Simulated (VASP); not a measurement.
# TaTeS in VASP: further runs

The runs below take TaTeS through single point, with PBE+D3(BJ), r2SCAN.

Everything below comes from runs of VASP 6.6.1. Logs are shortened: lines on timing, memory, paths and dates and some standing lists are left out, and cuts for length are marked.

### 1 The cell of the first run

The cell holds a slab with vacuum, 3 atoms: a = 3.730 Å, b = 3.730 Å, c = 32.000 Å, α = 90.00°, β = 90.00°, γ = 120.00°.

### 2 Single point, PBE+D3(BJ) (biaxial strain +0.070, then relaxed in part)

INCAR reads:

```
PREC     = Accurate       # precision mode
ENCUT    = 400            # plane-wave cutoff, eV
EDIFF    = 1E-6           # SCF threshold, eV
ISMEAR   = 0              # smearing method
SIGMA    = 0.1            # smearing width, eV
LREAL    = False          # projectors in reciprocal space
LASPH    = True           # aspherical terms in the spheres
NELM     = 120            # most SCF steps
ALGO     = Normal         # electronic algorithm
ISIF     = 2              # what is computed and relaxed
LWAVE    = False          # write WAVECAR
LCHARG   = True           # write CHGCAR
LDIPOL   = True         
IDIPOL   = 3            
DIPOL    = 0.5 0.5 0.500
GGA      = PE             # functional
IVDW     = 12             # dispersion correction
LELF     = True           # ELF
LVHAR    = True         
LVACPOTAV= True         
NBANDS   = 18             # bands
GGA_COMPAT= False        
NELMDL   = -8
```

KPOINTS reads:

```
Automatic mesh
0
Gamma
  15 15 1
```

POSCAR reads:

```
TaTeS
1.0
    3.7299178625      0.0000000000      0.0000000000
   -1.8649589312      3.2302036229      0.0000000000
    0.0000000000      0.0000000000     32.0000000000
Ta S Te
1 1 1
Direct
    0.0000000000      0.0000000000      0.5059118175
    0.3333333333      0.6666666667      0.5472149492
    0.3333333333      0.6666666667      0.4468732332
```

Potentials or basis: VASP PAW PBE potentials, release 64 (Ta_pv, S, Te).

The run is started by

```bash
cat potpaw_PBE.64/Ta_pv/POTCAR potpaw_PBE.64/S/POTCAR potpaw_PBE.64/Te/POTCAR > POTCAR
mpirun -np 1 vasp_std > vasp.out
```

OUTCAR:

```text
PREC = Accurate
   ENCUT = 400
   EDIFF = 1E-6
   ISMEAR = 0
   LREAL = False
   LASPH = True
   NELM = 120
   ISIF = 2
   GGA = PE
   IVDW = 12
   NELMDL = -8
 IVDW          = 12

 ion  position               nearest neighbor table
   1  0.000  0.000  0.506-   2 2.53   2 2.53   2 2.53   3 2.86   3 2.86   3 2.86
   2  0.333  0.667  0.547-   1 2.53   1 2.53   1 2.53   3 3.21
   3  0.333  0.667  0.447-   1 2.86   1 2.86   1 2.86   2 3.21

  LATTYP: Found a hexagonal cell.
 ALAT       =     3.7299178625
 C/A-ratio  =     8.5792773942

  Lattice vectors:

 A1 = (   3.7299178625,   0.0000000000,   0.0000000000)
 A2 = (  -1.8649589312,   3.2302036229,   0.0000000000)
 A3 = (   0.0000000000,   0.0000000000,  32.0000000000)

Analysis of symmetry for initial positions (statically):
=====================================================================
 Subroutine PRICEL returns:
 Original cell was already a primitive cell.

 Routine SETGRP: Setting up the symmetry group for a
 hexagonal supercell.

 Subroutine GETGRP returns: Found  6 space group operations
 (whereof  6 operations were pure point group operations)
 out of a pool of 24 trial point group operations.

The static configuration has the point symmetry C_3v.

Analysis of symmetry for dynamics (positions and initial velocities):
=====================================================================
 Subroutine PRICEL returns:
 Original cell was already a primitive cell.

 Routine SETGRP: Setting up the symmetry group for a
 hexagonal supercell.

 Subroutine GETGRP returns: Found  6 space group operations
 (whereof  6 operations were pure point group operations)
 out of a pool of 24 trial point group operations.

The dynamic configuration has the point symmetry C_3v.

 Subroutine INISYM returns: Found  6 space group operations
 (whereof  6 operations are pure point group operations),
 and found     1 'primitive' translations

----------------------------------------------------------------------------------------

                                     Primitive cell

  volume of cell :     385.5486

  direct lattice vectors                    reciprocal lattice vectors
     3.729917862  0.000000000  0.000000000     0.268102419  0.154789004  0.000000000
    -1.864958931  3.230203623  0.000000000     0.000000000  0.309578007  0.000000000
     0.000000000  0.000000000 32.000000000     0.000000000  0.000000000  0.031250000

  length of vectors
     3.729917862  3.729917862 32.000000000     0.309578007  0.309578007  0.031250000

  position of ions in fractional coordinates (direct lattice)
     0.000000000  0.000000000  0.505911817
     0.333333333  0.666666667  0.547214949
     0.333333333  0.666666667  0.446873233

  ion indices of the primitive-cell ions
   primitive index   ion index
                 1           1
                 2           2
                 3           3

----------------------------------------------------------------------------------------

 KPOINTS: Automatic mesh

Automatic generation of k-mesh.
 Grid dimensions read from file:
 generate k-points for:   15   15    1

 Generating k-lattice:

  Cartesian coordinates                     Fractional coordinates (reciprocal lattice)
     0.017873495  0.010319267  0.000000000     0.066666667  0.000000000  0.000000000
     0.000000000  0.020638534  0.000000000     0.000000000  0.066666667  0.000000000
     0.000000000  0.000000000  0.031250000     0.000000000  0.000000000  1.000000000

  Length of vectors
     0.020638534  0.020638534  0.031250000

  Shift w.r.t. Gamma in fractional coordinates (k-lattice)
     0.000000000  0.000000000  0.000000000

 Subroutine IBZKPT returns following result:
 ===========================================

 Found     27 irreducible k-points:

 Following reciprocal coordinates:
            Coordinates               Weight
  0.000000  0.000000  0.000000      1.000000
  0.066667  0.000000  0.000000      6.000000
  0.133333  0.000000  0.000000      6.000000
  0.200000  0.000000  0.000000      6.000000
  0.266667  0.000000  0.000000      6.000000
  0.333333  0.000000  0.000000      6.000000
[... 16 lines left out ...]
  0.333333  0.200000  0.000000     12.000000
  0.400000  0.200000  0.000000      6.000000
 [... further k-points ...]
   k-points           NKPTS =     27   k-points in BZ     NKDIM =     27   number of bands    NBANDS=     18
   number of dos      NEDOS =    301   number of ions     NIONS =      3
   total plane-waves  NPLWV = 120960
   dimension x,y,z NGX =    24 NGY =   24 NGZ =  210
   dimension x,y,z NGXF=    48 NGYF=   48 NGZF=  420
   ions per type =               1   1   1
   NGX,Y,Z   is equivalent  to a cutoff of  10.70, 10.70, 10.91 a.u.
   NGXF,Y,Z  is equivalent  to a cutoff of  21.39, 21.39, 21.82 a.u.
 SYSTEM =  unknown system
   PREC   = accura    normal or accurate (medium, high low for compatibility)
   ISTART =      0    job   : 0-new  1-cont  2-samecut
   ICHARG =      2    charge: 1-file 2-atom 10-const
   ISPIN  =      1    spin polarized calculation?
   LNONCOLLINEAR =      F non collinear calculations
   LSORBIT =      F    spin-orbit coupling
   LASPH  =      T    aspherical Exc in radial PAW
   ENCUT  =  400.0 eV  29.40 Ry    5.42 a.u.   6.08  6.08 52.18*2*pi/ulx,y,z
   NELM   =    120;   NELMIN=  2; NELMDL= -8     # of ELM steps
   EDIFF  = 0.1E-05   stopping-criterion for ELM
   LREAL  =      F    real-space projection
   EDIFFG = 0.1E-04   stopping-criterion for IOM
   NSW    =      0    number of steps for IOM
   IBRION =     -1    ionic relax: 0-MD 1-quasi-New 2-CG
   NFREE  =      0    steps in history (QN), initial steepest desc. (CG)
   ISIF   =      2    stress and relaxation
   ISYM   =      2    0-nonsym 1-usesym 2-fastsym
   POTIM  = 0.5000    time-step for ionic-motion
   TEBEG  =    0.0;   TEEND  =   0.0 temperature during run
   PSTRESS=    0.0 pullay stress
   NELECT =      23.0000    total number of electrons
   NUPDOWN=      -1.0000    fix difference up-down
   EMIN   =  10.00;   EMAX   =-10.00  energy-range for DOS
   EFERMI =   0.00;   METHOD = LEGACY
   ISMEAR =     0;   SIGMA  =   0.10  broadening in eV -4-tet -1-fermi 0-gaus
   EFERMI_NEDOS =   21; number of points for ismear=-14 and -15
   IALGO  =     38    algorithm
   IMIX   =      4    mixing-type and parameters
     AMIX     =   0.40;   BMIX     =  1.00
     AMIX_MAG =   1.60;   BMIX_MAG =  1.00
  volume/ion in A,a.u.               =     128.52       867.27
  Fermi-wavevector in a.u.,A,eV,Ry     =   0.639673  1.208806  5.567245  0.409181
  Thomas-Fermi vector in A             =   1.705426
   LORBIT       =      0    0 simple, 1 ext, 2 COOP (PROOUT), +10 PAW based schemes
   GGA     = PE    functional components
   LHFCALC =     F    Hartree Fock is set to
   AEXX    =    0.0000 exact exchange contribution
   IVDW    =    12    specifies the selected vdW correction
   LEPSILON=     F    determine dielectric tensor
   LRPA    =     F    only Hartree local field effects (RPA)
 non-spin polarized calculation
 Gauss-broadening in eV      SIGMA  =   0.10
  energy-cutoff  :      400.00
  volume of cell :      385.55
 maximum number of plane-waves:      7070
   NGX = 13   NGY = 13   NGZ =105

 number of electron      22.9999998 magnetization

 dipolmoment           0.000000      0.000000      0.026089 electrons x Angstroem

 Free energy of the ion-electron system (eV)
  ---------------------------------------------------
  ext. energy  EPLUGINS =         0.00000000
  ---------------------------------------------------
  free energy    TOTEN  =       -20.81827455 eV

  energy without entropy =      -20.79629241  energy(sigma->0) =      -20.80728348

 E-fermi :  -3.2642     XC(G=0):  -2.2915

 val. band max:       -3.2666326467   @ k =   0.2667   0.2667   0.0000
 cond. band min:      -3.2620225014   @ k =   0.3333   0.2000   0.0000
 fundamental gap:      0.0046101453
 Fermi energy:        -3.2641643483

 k-point     1 :       0.0000    0.0000    0.0000
  band No.  band energies     occupation
      1     -38.2781      2.00000
      2     -38.2781      2.00000
      3     -38.2554      2.00000
      4     -16.7608      2.00000
      5     -14.6714      2.00000
      6      -8.2753      2.00000
[... 10 lines left out ...]
     17       0.0020      0.00000
     18       1.4523      0.00000

 k-point     2 :       0.0667    0.0000    0.0000
  band No.  band energies     occupation
      1     -38.2820      2.00000
      2     -38.2790      2.00000
      3     -38.2546      2.00000
      4     -16.7264      2.00000
      5     -14.6408      2.00000
      6      -8.2253      2.00000
[... 10 lines left out ...]
     17       0.2720      0.00000
     18       1.5335      0.00000

 k-point     3 :       0.1333    0.0000    0.0000
  band No.  band energies     occupation
      1     -38.2929      2.00000
      2     -38.2816      2.00000
      3     -38.2527      2.00000
      4     -16.6284      2.00000
      5     -14.5497      2.00000
      6      -8.0830      2.00000
[... 10 lines left out ...]
     17       0.8139      0.00000
     18       1.7750      0.00000

 k-point     4 :       0.2000    0.0000    0.0000
  band No.  band energies     occupation
      1     -38.3088      2.00000
      2     -38.2853      2.00000
      3     -38.2498      2.00000
      4     -16.4833      2.00000
      5     -14.4012      2.00000
      6      -7.8853      2.00000
[... 10 lines left out ...]
     17       1.4042      0.00000
     18       2.1729      0.00000

 k-point     5 :       0.2667    0.0000    0.0000
  band No.  band energies     occupation
      1     -38.3270      2.00000
      2     -38.2896      2.00000
      3     -38.2465      2.00000
      4     -16.3160      2.00000
      5     -14.2043      2.00000
      6      -7.8853      2.00000
[... 10 lines left out ...]
     17       1.8670      0.00000
     18       2.5382      0.00000

 k-point     6 :       0.3333    0.0000    0.0000
  band No.  band energies     occupation
      1     -38.3443      2.00000
      2     -38.2937      2.00000
      3     -38.2433      2.00000
      4     -16.1562      2.00000
      5     -13.9804      2.00000
      6      -8.1967      2.00000
[... 307 lines left out ...]
 k-point    21 :       0.2000    0.2000    0.0000
  band No.  band energies     occupation
      1     -38.3408      2.00000
      2     -38.3024      2.00000
      3     -38.2425      2.00000
      4     -16.1194      2.00000
      5     -13.9245      2.00000
      6      -8.0048      2.00000
[... 10 lines left out ...]
     17       2.4832      0.00000
     18       2.7822      0.00000

 k-point    22 :       0.2667    0.2000    0.0000
  band No.  band energies     occupation
      1     -38.3492      2.00000
      2     -38.3098      2.00000
      3     -38.2402      2.00000
      4     -16.0039      2.00000
      5     -13.7250      2.00000
      6      -8.1606      2.00000
[... 10 lines left out ...]
     17       2.1415      0.00000
     18       3.3507      0.00000

 k-point    23 :       0.3333    0.2000    0.0000
  band No.  band energies     occupation
      1     -38.3546      2.00000
      2     -38.3151      2.00000
      3     -38.2386      2.00000
      4     -15.9263      2.00000
      5     -13.5709      2.00000
      6      -8.2653      2.00000
[... 10 lines left out ...]
     17       1.8937      0.00000
     18       3.6444      0.00000

 k-point    24 :       0.4000    0.2000    0.0000
  band No.  band energies     occupation
      1     -38.3564      2.00000
      2     -38.3171      2.00000
      3     -38.2381      2.00000
      4     -15.8990      2.00000
      5     -13.5121      2.00000
      6      -8.3030      2.00000
[... 10 lines left out ...]
     17       1.8250      0.00000
     18       3.5160      0.00000

 [... further k-points ...]

------------------------ aborting loop because EDIFF is reached ----------------------------------------

 vacuum level on the upper side and lower side of the slab       (xc-potential included)        -0.006        -0.266

 Edisp (eV)   -0.86418

 E8    (eV) :    -0.4177

  FORCE on cell =-STRESS in cart. coord.  units (eV):
  Direction    XX          YY          ZZ          XY          YZ          ZX
  --------------------------------------------------------------------------------------
  -------------------------------------------------------------------------------------
  Total      -5.09369    -5.09369     0.01782    -0.00000    -0.00000     0.00000
  in kB     -21.16721   -21.16721     0.07404    -0.00000    -0.00000     0.00000
  external pressure =      -14.09 kB  Pullay stress =        0.00 kB

 VOLUME and BASIS-vectors are now :
 -----------------------------------------------------------------------------
  energy-cutoff  :      400.00
  volume of cell :      385.55
      direct lattice vectors                 reciprocal lattice vectors
     3.729917862  0.000000000  0.000000000     0.268102419  0.154789004  0.000000000
    -1.864958931  3.230203623  0.000000000     0.000000000  0.309578007  0.000000000
     0.000000000  0.000000000 32.000000000     0.000000000  0.000000000  0.031250000

 POSITION                                       TOTAL-FORCE (eV/Angst)
 -----------------------------------------------------------------------------------
      0.00000      0.00000     16.18918         0.000000     -0.000000      0.006402
     -0.00000      2.15347     17.51088         0.000000      0.000000      0.008621
     -0.00000      2.15347     14.29994        -0.000000      0.000000     -0.015023
 -----------------------------------------------------------------------------------
    total drift:                                0.000000     -0.000000     -0.000375

  FREE ENERGIE OF THE ION-ELECTRON SYSTEM (eV)
  ---------------------------------------------------
  free  energy   TOTEN  =       -21.6824514028 eV

  energy  without entropy=      -21.6604692669  energy(sigma->0) =      -21.67146033

 vacuum level on the upper side and lower side of the slab         2.207         1.816
```

Run time: 3.6 min. Hardware: 1 thread of Intel Xeon 8259CL, shared host; peak memory 0.41 GiB.

Results:

```
Free energy                     : -21.6825 eV
Largest force                   : 0.015 eV/Å
Band gap on the k mesh          : zero (an odd number of electrons rules out a gap without spin polarisation)
Dispersion energy per atom      : -0.288 eV
Work function of the upper face : 5.47 eV
Work function of the lower face : 5.08 eV
```

Forces in eV/Å, atoms in the order of the input:
```
Ta   0.000  0.000  0.006
S    0.000  0.000  0.009
Te   0.000  0.000 -0.015
```

Caveat: the cell differs from its parent crystal (biaxial strain +0.070, then relaxed in part); spin-orbit coupling is left out, which moves the levels of the heavy elements; an odd number of electrons without spin polarisation forces a metal; a magnetic or distorted state may lie lower.

### 3 Single point, r2SCAN

This run uses another cell than the first one.

POSCAR reads:

```
TaTeS
1.0
    3.4859045444      0.0000000000      0.0000000000
   -1.7429522722      3.0188818906      0.0000000000
    0.0000000000      0.0000000000     32.0000000000
Ta S Te
1 1 1
Direct
    0.0000000000      0.0000000000      0.5055031410
    0.3333333333      0.6666666667      0.5500116281
    0.3333333333      0.6666666667      0.4444852308
```

INCAR.step1 reads:

```
SYSTEM = TaTeS
  PREC = Accurate
  ENCUT = 440
  ISMEAR = 0
  SIGMA = 0.1
  LREAL = .FALSE.
  LASPH = .TRUE.
  NELM = 120
  LDIPOL = .TRUE.
  IDIPOL = 3
  DIPOL = 0.5 0.5 0.500
  NBANDS = 18
  GGA = PE
  ALGO = Normal
  EDIFF = 1E-5
  LWAVE = .TRUE.
  LCHARG = .FALSE.
  GGA_COMPAT = .FALSE.
  NELMDL = -8
```

INCAR.step2 reads:

```
SYSTEM = TaTeS
  PREC = Accurate
  ENCUT = 440
  EDIFF = 1E-6
  ISMEAR = 0
  SIGMA = 0.1
  LREAL = .FALSE.
  LASPH = .TRUE.
  NELM = 120
  ALGO = Normal
  ISIF = 2
  LWAVE = .FALSE.
  LCHARG = .FALSE.
  LDIPOL = .TRUE.
  IDIPOL = 3
  DIPOL = 0.5 0.5 0.500
  METAGGA = R2SCAN
  LMIXTAU = .TRUE.
  NBANDS = 18
  ISTART = 1
  GGA_COMPAT = .FALSE.
```

KPOINTS reads:

```
regular mesh
0
G
  15 15 1
  0 0 0
```

Potentials or basis: VASP PAW PBE potentials, release 64 (Ta_pv, S, Te).

The run is started by

```bash
cat potpaw_PBE.64/Ta_pv/POTCAR potpaw_PBE.64/S/POTCAR potpaw_PBE.64/Te/POTCAR > POTCAR
cp INCAR.step1 INCAR
mpirun -np 1 vasp_std > vasp.out
cp INCAR.step2 INCAR
mpirun -np 1 vasp_std > vasp.out
```

Wall time 12 min (1 thread of Intel Xeon 8259CL, shared host); peak memory 0.48 GiB.

The run converged. Its results:

* Free energy: -84.2203 eV
* Largest force: 0.159 eV/Å
* Band gap on the k mesh: zero (an odd number of electrons rules out a gap without spin polarisation)

Forces on the atoms (eV/Å):
```
Ta   0.000  0.000 -0.082
S    0.000  0.000 -0.077
Te   0.000  0.000  0.159
```

Levels at points of the mesh, in eV from the Fermi level:
```csv
k point,band 7,band 8,band 9,band 10,band 11,band 12,band 13,band 14,band 15,band 16
"(0.00, 0.00, 0.00)",-3.16,-3.16,-2.39,-0.47,-0.47,1.00,3.18,3.18,3.68,3.68
```

Caveat: the PAW data sets were made with another functional, which shifts forces and pressure a little; spin-orbit coupling is left out, which moves the levels of the heavy elements; an odd number of electrons without spin polarisation forces a metal; a magnetic or distorted state may lie lower.

The gap in the log of VASP goes by the Fermi energy; the results here count the filled bands.